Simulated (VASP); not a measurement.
Input of a VASP 6.6.1 run:

The input INCAR:

```
SYSTEM = TiN
PREC = Accurate
ENCUT = 600
EDIFF = 1E-6
ISMEAR = 0
SIGMA = 0.1
LREAL = .False.
LASPH = .True.
NELM = 120
ALGO = Normal
ISIF = 2
LWAVE = .False.
LCHARG = .True.
GGA = PE
LELF = .True.
LVHAR = .True.
NBANDS = 16
GGA_COMPAT = .False.
```

Contents of KPOINTS:

```
regular mesh
0
Gamma
  18 18 18
  0 0 0
```

Contents of POSCAR:

```
TiN
1.0
    0.0000000000      2.1234484635      2.1234484635
    2.1234484635      0.0000000000      2.1234484635
    2.1234484635      2.1234484635      0.0000000000
Ti N
1 1
Direct
    0.0000000000      0.0000000000      0.0000000000
    0.5000000000      0.5000000000      0.5000000000
```

Potentials or basis: VASP PAW PBE potentials, release 64 (Ti_sv, N).

Run with:

```bash
$ cat potpaw_PBE.64/Ti_sv/POTCAR potpaw_PBE.64/N/POTCAR > POTCAR
$ mpirun -np 1 vasp_std > vasp.out
```

(1) What does it give for the band gap on the k mesh?

(2) Predict the pressure.

Answers

(1) zero (an odd number of electrons rules out a gap without spin polarisation).

(2) 0.3 GPa.

Caveat: an odd number of electrons without spin polarisation forces a metal; a magnetic or distorted state may lie lower.

Timing: the PBE single point behind this (2 atoms in its input) took 43 s of wall time on one MPI rank of Intel Xeon (Emerald Rapids). The host was shared with other jobs, which can slow a run.
